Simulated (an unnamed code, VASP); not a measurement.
# One calculation of AlAs, two programs

```
Al As
1.0
    -0.02309    2.82047    2.82047
     2.82047   -0.02309    2.82047
     2.82047    2.82047   -0.02309
Al As
1 1
Direct
  0.99935 0.99935 0.99935
  0.25065 0.25065 0.25065
```

Change from the starting cell: strained cell.

Alike in both runs: functional PBEsol; k mesh 9 × 9 × 9; occupations gaussian, width 0.02 eV; no spin polarisation.

The unnamed code relaxed the structure, and its values are those at the end. VASP's run is a single point on that final structure, the one shown.

|  | VASP | unnamed code |
| --- | --- | --- |
| version | VASP 6.6.1 | unnamed code |
| potentials or method | VASP PAW PBE potentials, release 64 (Al, As), cutoff 500 eV | scalar-relativistic, plane waves, PAW |
| valence electrons in the cell | 8 | 18 |

VASP gave:

* gap on the k mesh at the Fermi level (eV): 1.32
* least direct gap on the mesh (eV): 1.89
* pressure (GPa): 0.7

Question: Estimate the unnamed code's values.

Answer: gap on the k mesh at the Fermi level (eV): 1.33; least direct gap on the mesh (eV): 1.87; pressure (GPa): 0.4.

VASP's potentials were made for PBE, not for PBEsol. VASP's potentials hold 8 valence electrons a cell and the unnamed code's 18, so a difference there can come from the potentials and not from the codes. The unnamed code's warnings: stress scf threshold loose.

How long it took:

|  | unnamed code | VASP |
| --- | --- | --- |
| wall time | 3.5 s | not given |
| run on | 2 threads | 1 core |
| processor | Intel Xeon at 2.3 GHz | AMD EPYC 7R13 |
| launch command | `dft run input.yaml --threads 2 --pin off --max-ram 6144MiB --backend cpu --events-out ev --progress --plain --runs-dir out` | `mpirun -np 1 vasp_std > vasp.out` |

Each run was timed once on a shared host, so it is rough. The unnamed code's time covers its whole relaxation, of 2 steps. The unnamed code was a development build. These times show the scale of the cost.
